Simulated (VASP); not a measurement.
# Ru in VASP: single point with PBE

Aim: the single point of Ru with PBE.

Everything below comes from runs of VASP 6.6.1. Logs are shortened: lines on timing, memory, paths and dates and some standing lists are left out, and cuts for length are marked.

**1. The cell of the first run**

The typed cell holds 2 atoms: a = 2.711 Å, b = 2.711 Å, c = 4.312 Å, α = 90.00°, β = 90.00°, γ = 60.00°.

**2. Single point, PBE**

Contents of POSCAR:

```
Ru
1.0
    1.3555690000      2.3479110000      0.0000000000
   -1.3555690000      2.3479110000      0.0000000000
    0.0000000000      0.0000000000      4.3115450000
Ru
2
Direct
    0.3333000000      0.3334000000      0.2500000000
    0.6666000000      0.6667000000      0.7500000000
```

Contents of INCAR.step1:

```
SYSTEM = Ru
ALGO = Normal
EDIFF = 1E-6
ENCUT = 400
GGA = PE
GGA_COMPAT = .FALSE.
ISIF = 2
ISMEAR = 1
LASPH = .TRUE.
LCHARG = .TRUE.
LMAXMIX = 4
LORBIT = 11
LREAL = .FALSE.
LWAVE = .FALSE.
NBANDS = 21
NEDOS = 2001
NELM = 120
PREC = Accurate
SIGMA = 0.1574
```

Contents of KPOINTS.step1:

```
k-points
0
G
  14 14 8
  0 0 0
```

Contents of INCAR.step2:

```
SYSTEM = Ru
ALGO = Normal
EDIFF = 1E-6
ENCUT = 400
GGA = PE
GGA_COMPAT = .FALSE.
ICHARG = 11
ISIF = 2
ISMEAR = -5
LASPH = .TRUE.
LCHARG = .FALSE.
LMAXMIX = 4
LORBIT = 10
LREAL = .FALSE.
LWAVE = .FALSE.
NBANDS = 21
NEDOS = 2001
NELM = 120
PREC = Accurate
SIGMA = 0.1574
```

Contents of KPOINTS.step2:

```
k-points
0
G
  21 21 12
  0 0 0
```

Potentials or basis: VASP PAW PBE potentials, release 64 (Ru_pv).

The run is started by

```
$ cat potpaw_PBE.64/Ru_pv/POTCAR > POTCAR
$ cp INCAR.step1 INCAR
$ cp KPOINTS.step1 KPOINTS
$ mpirun -np 1 vasp_std > vasp.out
$ cp INCAR.step2 INCAR
$ cp KPOINTS.step2 KPOINTS
$ mpirun -np 1 vasp_std > vasp.out
```

OUTCAR:

```text
SYSTEM = Ru
   EDIFF = 1E-6
   ENCUT = 400
   GGA = PE
   ICHARG = 11
   ISIF = 2
   ISMEAR = -5
   LASPH = .TRUE.
   LORBIT = 10
   LREAL = .FALSE.
   NELM = 120
   PREC = Accurate

 ion  position               nearest neighbor table
   1  0.333  0.333  0.250-   2 2.66   2 2.66   2 2.66   2 2.66   2 2.66   2 2.66
   2  0.667  0.667  0.750-   1 2.66   1 2.66   1 2.66   1 2.66   1 2.66   1 2.66

  LATTYP: Found a hexagonal cell.
 ALAT       =     2.7111350718
 C/A-ratio  =     1.5903099203

  Lattice vectors:

 A1 = (   1.3555690000,  -2.3479110000,   0.0000000000)
 A2 = (   1.3555690000,   2.3479110000,   0.0000000000)
 A3 = (   0.0000000000,   0.0000000000,   4.3115450000)

Analysis of symmetry for initial positions (statically):
=====================================================================
 Subroutine PRICEL returns:
 Original cell was already a primitive cell.

 Routine SETGRP: Setting up the symmetry group for a
 hexagonal supercell.

 Subroutine GETGRP returns: Found  8 space group operations
 (whereof  2 operations were pure point group operations)
 out of a pool of 24 trial point group operations.

The static configuration has the point symmetry C_2 .
 The point group associated with its full space group is D_2h.

Analysis of symmetry for dynamics (positions and initial velocities):
=====================================================================
 Subroutine PRICEL returns:
 Original cell was already a primitive cell.

 Routine SETGRP: Setting up the symmetry group for a
 hexagonal supercell.

 Subroutine GETGRP returns: Found  8 space group operations
 (whereof  2 operations were pure point group operations)
 out of a pool of 24 trial point group operations.

The dynamic configuration has the point symmetry C_2 .
 The point group associated with its full space group is D_2h.

 Subroutine INISYM returns: Found  8 space group operations
 (whereof  2 operations are pure point group operations),
 and found     1 'primitive' translations

----------------------------------------------------------------------------------------

                                     Primitive cell

  volume of cell :      27.4452

  direct lattice vectors                    reciprocal lattice vectors
     1.355569000  2.347911000  0.000000000     0.368848801  0.212955261  0.000000000
    -1.355569000  2.347911000  0.000000000    -0.368848801  0.212955261  0.000000000
[... 90 lines left out ...]
   NSW    =      0    number of steps for IOM
   IBRION =     -1    ionic relax: 0-MD 1-quasi-New 2-CG
   NFREE  =      0    steps in history (QN), initial steepest desc. (CG)
   ISIF   =      2    stress and relaxation
   ISYM   =      2    0-nonsym 1-usesym 2-fastsym
   POTIM  = 0.5000    time-step for ionic-motion
   TEBEG  =    0.0;   TEEND  =   0.0 temperature during run
   PSTRESS=    0.0 pullay stress
   NELECT =      28.0000    total number of electrons
   NUPDOWN=      -1.0000    fix difference up-down
   EMIN   =  10.00;   EMAX   =-10.00  energy-range for DOS
   EFERMI =   0.00;   METHOD = LEGACY
   ISMEAR =    -5;   SIGMA  =   0.16  broadening in eV -4-tet -1-fermi 0-gaus
   EFERMI_NEDOS =   21; number of points for ismear=-14 and -15
   IALGO  =     38    algorithm
   IMIX   =      4    mixing-type and parameters
     AMIX     =   0.40;   BMIX     =  1.00
     AMIX_MAG =   1.60;   BMIX_MAG =  1.00
  volume/ion in A,a.u.               =      13.72        92.60
  Fermi-wavevector in a.u.,A,eV,Ry     =   1.648057  3.114375 36.954654  2.716090
  Thomas-Fermi vector in A             =   2.737411
   LORBIT       =     10    0 simple, 1 ext, 2 COOP (PROOUT), +10 PAW based schemes
   GGA     = PE    functional components
   LHFCALC =     F    Hartree Fock is set to
   AEXX    =    0.0000 exact exchange contribution
   IVDW    =     0    specifies the selected vdW correction
   LEPSILON=     F    determine dielectric tensor
   LRPA    =     F    only Hartree local field effects (RPA)
 non-spin polarized calculation
 Fermi weights with tetrahedron method with Bloechl corrections
  energy-cutoff  :      400.00
  volume of cell :       27.45
 maximum number of plane-waves:       523
 NGX is ok and might be reduce to    18

 number of electron      28.0000007 magnetization

 Free energy of the ion-electron system (eV)
  ---------------------------------------------------
  ext. energy  EPLUGINS =         0.00000000
  ---------------------------------------------------
  free energy    TOTEN  =       -18.46440747 eV

  energy without entropy =      -18.46440747  energy(sigma->0) =      -18.46440747

 E-fermi :  12.6543     XC(G=0): -14.0544

 val. band max:       12.7610971309   @ k =   0.4286   0.4286   0.5000
 cond. band min:      12.6030818720   @ k =   0.2857   0.1429   0.2500
 fundamental gap:     -0.1580152589
 Fermi energy:        12.6542995238

 k-point     1 :       0.0000    0.0000    0.0000
  band No.  band energies     occupation
      1     -30.9588      2.00000
      2     -30.0535      2.00000
      3     -30.0534      2.00000
      4     -29.8936      2.00000
      5     -29.8936      2.00000
      6     -29.8674      2.00000
[... 565 lines left out ...]
     20      23.0866      0.00000
     21      23.0962      0.00000

 [... further k-points ...]

------------------------ aborting loop because EDIFF is reached ----------------------------------------

  FORCE on cell =-STRESS in cart. coord.  units (eV):
  Direction    XX          YY          ZZ          XY          YZ          ZX
  --------------------------------------------------------------------------------------
  -------------------------------------------------------------------------------------
  Total        0.2472708      0.2477576     -0.7693397     -0.0000000      0.0000000      0.0000000
  in kB       14.4350167     14.4634325    -44.9120132     -0.0000000      0.0000000      0.0000000
  external PRESSURE =      -5.3378547 kB  Pullay stress =       0.0000000 kB

 VOLUME and BASIS-vectors are now :
 -----------------------------------------------------------------------------
  energy-cutoff  :      400.00
  volume of cell :       27.45
      direct lattice vectors                 reciprocal lattice vectors
     1.355569000  2.347911000  0.000000000     0.368848801  0.212955261  0.000000000
    -1.355569000  2.347911000  0.000000000    -0.368848801  0.212955261  0.000000000
     0.000000000  0.000000000  4.311545000     0.000000000  0.000000000  0.231935420

 POSITION                                       TOTAL-FORCE (eV/Angst)
 -----------------------------------------------------------------------------------
     -0.00014      1.56535      1.07789         0.000000     -0.001220      0.000000
     -0.00014      3.13047      3.23366         0.000000      0.001220      0.000000
 -----------------------------------------------------------------------------------
    total drift:                               -0.000001      0.000000     -0.000000

  FREE ENERGIE OF THE ION-ELECTRON SYSTEM (eV)
  ---------------------------------------------------
  free  energy   TOTEN  =       -18.4644074723 eV

  energy  without entropy=      -18.4644074723  energy(sigma->0) =      -18.46440747

 total charge

# of ion       s       p       d       tot
------------------------------------------
    1        0.402   6.308   5.937  12.647
    2        0.402   6.308   5.937  12.647
--------------------------------------------------
tot          0.803  12.616  11.874  25.293
```

Wall time 4.3 min (1 thread of Intel Xeon 8481C, shared host); peak memory 0.37 GiB.

Results:

```
Valence electrons inside the program's atomic spheres : Ru 12.65
```

Levels at points of the mesh, in eV from the Fermi level:
| k point | band 11 | band 12 | band 13 | band 14 | band 15 | band 16 | band 17 | band 18 |
| --- | --- | --- | --- | --- | --- | --- | --- | --- |
| (0.00, 0.00, 0.00) | -2.44 | -1.90 | -1.90 | -1.34 | -1.34 | 1.15 | 1.15 | 1.22 |
| (0.00, 0.00, 0.50) | -2.71 | -2.71 | -2.71 | -2.71 | 0.52 | 0.52 | 0.52 | 0.52 |
